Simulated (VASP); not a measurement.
# Co (Im-3m) in VASP: further runs

Co is run at these levels: BLYP; tasks: single point, relaxation of cell and atoms.

Program: VASP 6.6.1. These are calculated values, not measurements. Logs are shortened: lines on timing, memory, paths and dates and some standing lists are left out, and cuts for length are marked.

**1. The cell of the first run**

The structure is cubic, space group Im-3m (No. 229). Conventional cell: a = 2.844 Å, b = 2.844 Å, c = 2.844 Å, α = 90.00°, β = 90.00°, γ = 90.00°. Co (site symmetry m-3m) has 14 Co at 2.46 to 2.84 Å within 3.3 Å.

**2. Single point, BLYP (volume scaled by 1.04)**

Contents of INCAR:

```
SYSTEM = Co
PREC     = Accurate       ! precision mode
ENCUT    = 520            ! plane-wave cutoff, eV
EDIFF    = 1E-7           ! SCF threshold, eV
ISMEAR   = -1             ! smearing method
SIGMA    = 0.1            ! smearing width, eV
LREAL    = .FALSE.        ! projectors in reciprocal space
LASPH    = .TRUE.         ! aspherical terms in the spheres
NELM     = 100            ! most SCF steps
ALGO     = Normal         ! electronic algorithm
ISIF     = 2              ! what is computed and relaxed
LWAVE    = .FALSE.        ! write WAVECAR
LCHARG   = .TRUE.         ! write CHGCAR
GGA      = B5             ! functional
ALDAX    = 1.0          
AGGAX    = 1.0          
AGGAC    = 1.0          
ALDAC    = 0.0          
LELF     = .TRUE.         ! ELF
LVHAR    = .TRUE.       
NBANDS   = 10             ! bands
```

Contents of KPOINTS:

```
regular mesh
0
G
  18 18 18
  0 0 0
```

Contents of POSCAR:

```
Co
1.0
   -1.4222015032      1.4222015032      1.4222015032
    1.4222015032     -1.4222015032      1.4222015032
    1.4222015032      1.4222015032     -1.4222015032
Co
1
Direct
    0.0000000000      0.0000000000      0.0000000000
```

Potentials or basis: VASP PAW PBE potentials, release 64 (Co).

The run is started by

```bash
cat potpaw_PBE.64/Co/POTCAR > POTCAR
mpirun -np 1 vasp_std > vasp.out
```

OUTCAR:

```text
SYSTEM = Co
   PREC = Accurate
   ENCUT = 520
   EDIFF = 1E-7
   ISMEAR = -1
   LREAL = .FALSE.
   LASPH = .TRUE.
   NELM = 100
   ISIF = 2
   GGA = B5

 ion  position               nearest neighbor table
   1  0.000  0.000  0.000-

  LATTYP: Found a body centered cubic cell.
 ALAT       =     2.8444030064

  Lattice vectors:

 A1 = (  -1.4222015032,   1.4222015032,   1.4222015032)
 A2 = (   1.4222015032,  -1.4222015032,   1.4222015032)
 A3 = (   1.4222015032,   1.4222015032,  -1.4222015032)

Analysis of symmetry for initial positions (statically):
=====================================================================
 Subroutine PRICEL returns:
 Original cell was already a primitive cell.

 Routine SETGRP: Setting up the symmetry group for a
 body centered cubic supercell.

 Subroutine GETGRP returns: Found 48 space group operations
 (whereof 48 operations were pure point group operations)
 out of a pool of 48 trial point group operations.

The static configuration has the point symmetry O_h .

Analysis of symmetry for dynamics (positions and initial velocities):
=====================================================================
 Subroutine PRICEL returns:
 Original cell was already a primitive cell.

 Routine SETGRP: Setting up the symmetry group for a
 body centered cubic supercell.

 Subroutine GETGRP returns: Found 48 space group operations
 (whereof 48 operations were pure point group operations)
 out of a pool of 48 trial point group operations.

The dynamic configuration has the point symmetry O_h .

 Subroutine INISYM returns: Found 48 space group operations
 (whereof 48 operations are pure point group operations),
 and found     1 'primitive' translations

----------------------------------------------------------------------------------------

                                     Primitive cell

  volume of cell :      11.5065

  direct lattice vectors                    reciprocal lattice vectors
    -1.422201503  1.422201503  1.422201503     0.000000000  0.351567622  0.351567622
     1.422201503 -1.422201503  1.422201503     0.351567622  0.000000000  0.351567622
     1.422201503  1.422201503 -1.422201503     0.351567622  0.351567622  0.000000000

  length of vectors
     2.463325262  2.463325262  2.463325262     0.497191699  0.497191699  0.497191699

  position of ions in fractional coordinates (direct lattice)
     0.000000000  0.000000000  0.000000000

  ion indices of the primitive-cell ions
   primitive index   ion index
                 1           1

----------------------------------------------------------------------------------------

 KPOINTS: regular mesh

Automatic generation of k-mesh.
 Grid dimensions read from file:
 generate k-points for:   18   18   18

 Generating k-lattice:

  Cartesian coordinates                     Fractional coordinates (reciprocal lattice)
     0.000000000  0.019531535  0.019531535     0.055555556  0.000000000  0.000000000
     0.019531535  0.000000000  0.019531535     0.000000000  0.055555556  0.000000000
     0.019531535  0.019531535  0.000000000     0.000000000  0.000000000  0.055555556

  Length of vectors
     0.027621761  0.027621761  0.027621761

  Shift w.r.t. Gamma in fractional coordinates (k-lattice)
     0.000000000  0.000000000  0.000000000

 Subroutine IBZKPT returns following result:
 ===========================================

 Found    195 irreducible k-points:

 Following reciprocal coordinates:
            Coordinates               Weight
  0.000000  0.000000  0.000000      1.000000
  0.055556  0.000000  0.000000     12.000000
  0.111111  0.000000  0.000000     12.000000
  0.166667  0.000000  0.000000     12.000000
  0.222222  0.000000  0.000000     12.000000
  0.277778  0.000000  0.000000     12.000000
[... 16 lines left out ...]
  0.333333  0.111111  0.000000     48.000000
  0.388889  0.111111  0.000000     48.000000
 [... further k-points ...]
   k-points           NKPTS =    195   k-points in BZ     NKDIM =    195   number of bands    NBANDS=     10
   number of dos      NEDOS =    301   number of ions     NIONS =      1
   total plane-waves  NPLWV =   5832
   dimension x,y,z NGX =    18 NGY =   18 NGZ =   18
   dimension x,y,z NGXF=    36 NGYF=   36 NGZF=   36
   ions per type =               1
   NGX,Y,Z   is equivalent  to a cutoff of  12.15, 12.15, 12.15 a.u.
   NGXF,Y,Z  is equivalent  to a cutoff of  24.30, 24.30, 24.30 a.u.
 SYSTEM =  Co
   PREC   = accura    normal or accurate (medium, high low for compatibility)
   ISTART =      0    job   : 0-new  1-cont  2-samecut
   ICHARG =      2    charge: 1-file 2-atom 10-const
   ISPIN  =      1    spin polarized calculation?
   LNONCOLLINEAR =      F non collinear calculations
   LSORBIT =      F    spin-orbit coupling
   LASPH  =      T    aspherical Exc in radial PAW
   ENCUT  =  520.0 eV  38.22 Ry    6.18 a.u.   4.58  4.58  4.58*2*pi/ulx,y,z
   NELM   =    100;   NELMIN=  2; NELMDL= -5     # of ELM steps
   EDIFF  = 0.1E-06   stopping-criterion for ELM
   LREAL  =      F    real-space projection
   EDIFFG = 0.1E-05   stopping-criterion for IOM
   NSW    =      0    number of steps for IOM
   IBRION =     -1    ionic relax: 0-MD 1-quasi-New 2-CG
   NFREE  =      0    steps in history (QN), initial steepest desc. (CG)
   ISIF   =      2    stress and relaxation
   ISYM   =      2    0-nonsym 1-usesym 2-fastsym
   POTIM  = 0.5000    time-step for ionic-motion
   TEBEG  =    0.0;   TEEND  =   0.0 temperature during run
   PSTRESS=    0.0 pullay stress
   NELECT =       9.0000    total number of electrons
   NUPDOWN=      -1.0000    fix difference up-down
   EMIN   =  10.00;   EMAX   =-10.00  energy-range for DOS
   EFERMI =   0.00;   METHOD = LEGACY
   ISMEAR =    -1;   SIGMA  =   0.10  broadening in eV -4-tet -1-fermi 0-gaus
   EFERMI_NEDOS =   21; number of points for ismear=-14 and -15
   IALGO  =     38    algorithm
   IMIX   =      4    mixing-type and parameters
     AMIX     =   0.40;   BMIX     =  1.00
     AMIX_MAG =   1.60;   BMIX_MAG =  1.00
  volume/ion in A,a.u.               =      11.51        77.65
  Fermi-wavevector in a.u.,A,eV,Ry     =   1.508370  2.850406 30.955702  2.275180
  Thomas-Fermi vector in A             =   2.618833
   LORBIT       =      0    0 simple, 1 ext, 2 COOP (PROOUT), +10 PAW based schemes
   GGA     = B5    functional components
   LHFCALC =     F    Hartree Fock is set to
   AEXX    =    0.0000 exact exchange contribution
   IVDW    =     0    specifies the selected vdW correction
   LEPSILON=     F    determine dielectric tensor
   LRPA    =     F    only Hartree local field effects (RPA)
 non-spin polarized calculation
  energy-cutoff  :      520.00
  volume of cell :       11.51
 maximum number of plane-waves:       325
   NGX =  9   NGY =  9   NGZ =  9

 number of electron       8.9999991 magnetization

 Free energy of the ion-electron system (eV)
  ---------------------------------------------------
  ext. energy  EPLUGINS =         0.00000000
  ---------------------------------------------------
  free energy    TOTEN  =        -5.68472527 eV

  energy without entropy =       -5.56286710  energy(sigma->0) =       -5.62379619

 E-fermi :   9.7087     XC(G=0): -12.4817

 val. band max:        9.7057483371   @ k =  -0.3333   0.3333   0.3333
 cond. band min:       9.7114113322   @ k =  -0.3333  -0.3889   0.0556
 fundamental gap:      0.0056629951
 Fermi energy:         9.7086838323

 k-point     1 :       0.0000    0.0000    0.0000
  band No.  band energies     occupation
      1       1.5078      2.00000
      2       8.0858      2.00000
      3       8.0858      2.00000
      4       8.0858      2.00000
      5       9.4555      1.85267
      6       9.4555      1.85267
      7      35.2584      0.00000
      8      35.2584      0.00000
      9      35.2584      0.00000
     10      40.3037      0.00000

 k-point     2 :       0.0556    0.0000    0.0000
  band No.  band energies     occupation
      1       1.6327      2.00000
      2       8.0543      2.00000
      3       8.0835      2.00000
      4       8.1476      2.00000
      5       9.4232      1.89112
      6       9.4579      1.84933
      7      34.3431      0.00000
      8      35.0619      0.00000
      9      35.1345      0.00000
     10      39.2792      0.00000

 k-point     3 :       0.1111    0.0000    0.0000
  band No.  band energies     occupation
      1       2.0013      2.00000
      2       7.9645      2.00000
      3       8.0690      2.00000
      4       8.3286      2.00000
      5       9.3447      1.94883
      6       9.4658      1.83806
      7      32.1869      0.00000
      8      34.3273      0.00000
      9      34.8301      0.00000
     10      37.6367      0.00000

 k-point     4 :       0.1667    0.0000    0.0000
  band No.  band energies     occupation
      1       2.5933      2.00000
      2       7.8290      2.00000
      3       8.0278      2.00000
      4       8.6149      1.99996
      5       9.2671      1.97611
      6       9.4802      1.81514
      7      29.5500      0.00000
      8      33.1381      0.00000
      9      34.4644      0.00000
     10      35.7659      0.00000
[... 222 lines left out ...]
 k-point    22 :       0.2778    0.1111    0.0000
  band No.  band energies     occupation
      1       5.2575      2.00000
      2       7.3567      2.00000
      3       7.8975      2.00000
      4       9.2535      1.97912
      5       9.6426      1.31894
      6      10.2803      0.00657
      7      21.7955      0.00000
      8      26.9496      0.00000
      9      30.3071      0.00000
     10      35.0543      0.00000

 k-point    23 :       0.3333    0.1111    0.0000
  band No.  band energies     occupation
      1       5.6769      2.00000
      2       7.2409      2.00000
      3       8.2993      2.00000
      4       9.3388      1.95171
      5       9.7216      0.93534
      6      10.9173      0.00001
      7      19.4904      0.00000
      8      26.3013      0.00000
      9      29.5128      0.00000
     10      34.9043      0.00000

 k-point    24 :       0.3889    0.1111    0.0000
  band No.  band energies     occupation
      1       5.8176      2.00000
      2       7.1686      2.00000
      3       8.7061      1.99991
      4       9.3839      1.92521
      5       9.8517      0.38622
      6      11.6523      0.00000
      7      17.6449      0.00000
      8      25.8911      0.00000
      9      29.0163      0.00000
     10      34.8128      0.00000

 [... further k-points ...]
[... 5 lines left out ...]
  --------------------------------------------------------------------------------------
  -------------------------------------------------------------------------------------
  Total       -0.5296697     -0.5296697     -0.5296697      0.0000000      0.0000000      0.0000000
  in kB      -73.7517426    -73.7517426    -73.7517426      0.0000000      0.0000000      0.0000000
  external PRESSURE =     -73.7517426 kB  Pullay stress =       0.0000000 kB

 VOLUME and BASIS-vectors are now :
 -----------------------------------------------------------------------------
  energy-cutoff  :      520.00
  volume of cell :       11.51
      direct lattice vectors                 reciprocal lattice vectors
    -1.422201503  1.422201503  1.422201503     0.000000000  0.351567622  0.351567622
     1.422201503 -1.422201503  1.422201503     0.351567622  0.000000000  0.351567622
     1.422201503  1.422201503 -1.422201503     0.351567622  0.351567622  0.000000000

 POSITION                                       TOTAL-FORCE (eV/Angst)
 -----------------------------------------------------------------------------------
      0.00000      0.00000      0.00000        -0.000000      0.000000     -0.000000
 -----------------------------------------------------------------------------------
    total drift:                                0.000000      0.000000      0.000000

  FREE ENERGIE OF THE ION-ELECTRON SYSTEM (eV)
  ---------------------------------------------------
  free  energy   TOTEN  =        -5.6847252733 eV

  energy  without entropy=       -5.5628670972  energy(sigma->0) =       -5.62379619
```

Run time: 13 s. Hardware: 1 thread of Intel Xeon 6975P-C, shared host; peak memory 0.13 GiB.

Results:

| Property | Result |
| --- | --- |
| Free energy | -5.6847 eV |
| Pressure | -7.4 GPa |

Levels at points of the mesh, in eV from the Fermi level:
```tsv
k point	band 2	band 3	band 4	band 5	band 6	band 7	band 8	band 9
(0.00, 0.00, 0.00)	-1.62	-1.62	-1.62	-0.25	-0.25	25.55	25.55	25.55
(0.50, 0.00, 0.00)	-2.60	-0.30	-0.09	0.70	0.80	7.06	18.66	19.68
(0.50, 0.50, 0.50)	-3.73	0.56	0.56	0.56	9.82	9.82	9.82	15.93
```

Caveat: the PAW data sets were made with another functional, which shifts forces and pressure a little; the run has no spin polarisation. Spin polarisation is off, so any magnetic state and its effect on volume and gap are missing.

**3. Single point, BLYP (volume scaled by 1.08)**

Contents of INCAR:

```
AGGAC = 1.0
AGGAX = 1.0
ALDAC = 0.0
ALDAX = 1.0
ALGO = Normal
EDIFF = 1E-6
ENCUT = 520
GGA = B5
ISIF = 2
ISMEAR = -1
LASPH = T
LCHARG = F
LREAL = F
LWAVE = F
NBANDS = 10
NELM = 60
PREC = Accurate
SIGMA = 0.1
```

Contents of KPOINTS:

```
k-points
0
Gamma
  18 18 18
```

Contents of POSCAR:

```
Co
1.0
   -1.4402059652      1.4402059652      1.4402059652
    1.4402059652     -1.4402059652      1.4402059652
    1.4402059652      1.4402059652     -1.4402059652
Co
1
Direct
    0.0000000000      0.0000000000      0.0000000000
```

Potentials or basis: VASP PAW PBE potentials, release 64 (Co).

The run is started by

```bash
cat potpaw_PBE.64/Co/POTCAR > POTCAR
mpirun -np 1 vasp_std > vasp.out
```

Run time: 17 s. Hardware: 1 thread of Intel Xeon 6975P-C, shared host; peak memory 0.14 GiB.

The run converged. Its results:

```
Free energy : -5.6562 eV
Pressure    : -13.1 GPa
```

Levels at points of the mesh, in eV from the Fermi level:
| k point | band 1 | band 2 | band 3 | band 4 | band 5 | band 6 | band 7 | band 8 | band 9 | band 10 |
| --- | --- | --- | --- | --- | --- | --- | --- | --- | --- | --- |
| (0.00, 0.00, 0.00) | -7.97 | -1.54 | -1.54 | -1.54 | -0.24 | -0.24 | 25.18 | 25.18 | 25.18 | 29.97 |
| (0.50, 0.00, 0.00) | -3.90 | -2.46 | -0.28 | -0.08 | 0.73 | 0.75 | 6.76 | 18.33 | 19.12 | 23.06 |
| (0.50, 0.50, 0.50) | -3.53 | -3.53 | 0.52 | 0.52 | 0.52 | 9.57 | 9.57 | 9.57 | 15.56 | 15.56 |

Caveat: the PAW data sets were made with another functional, which shifts forces and pressure a little; the run has no spin polarisation. Spin polarisation is off, so any magnetic state and its effect on volume and gap are missing.

(Part 1 of 2 ends here.)
